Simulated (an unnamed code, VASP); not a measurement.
One calculation of Na3Sb2, two programs

```xyz
5
Lattice="1.9526 1.1274 9.0515 -1.9526 1.1274 9.0515 0.0000 -2.2547 9.0515" Properties=species:S:1:pos:R:3 pbc="T T T"
Na    0.0000    0.0000    0.0000
Na    0.0000    0.0000    5.6888
Na    0.0000    0.0000   21.4656
Sb    0.0000    0.0000   10.8618
Sb    0.0000    0.0000   16.2926
```

Alike in both runs: task relaxation of cell and atoms; functional PBE; k mesh 6 × 6 × 6; occupations gaussian, width 0.1 eV; no spin polarisation.

|  | VASP | unnamed code |
| --- | --- | --- |
| version | VASP 6.6.1 | unnamed code |
| potentials or method | VASP PAW PBE potentials, release 64 (Na_pv, Sb) | scalar-relativistic, plane waves, PAW |
| plane-wave cutoff (eV) | 600 | 420 |
| valence electrons in the cell | 31 | 57 |

|  | VASP | unnamed code | unnamed code less VASP |
| --- | --- | --- | --- |
| gap on the k mesh at the Fermi level, each at its own relaxed structure (eV) | none | none | - |
| relaxed volume (Å³/atom) | 29.30 | 29.36 | +0.058 |
| relaxed length of the cell vector where the two differ most in proportion (Å) | 13.400 | 13.445 | +0.0457 |

A gap of «none» marks a metal or a gap that the smearing closes. VASP's potentials hold 31 valence electrons a cell and the unnamed code's 57, so a difference there can come from the potentials and not from the codes.

Neither program's run includes spin-orbit coupling. Noted on VASP's run: the volume moved by over 15 %.

Time and hardware:

- unnamed code: 64 s of wall time on 1 thread of an Intel Xeon 6975P-C (Granite Rapids), started by `dft run input.yaml --threads 1 --pin off --max-ram 2560MiB --backend cpu --events-out ev --progress --plain --runs-dir out`.

Each time is that of a single run on a shared host, so it is rough. The unnamed code's time covers its whole relaxation, of 16 steps. The unnamed code was a development build. These times show the scale of the cost.
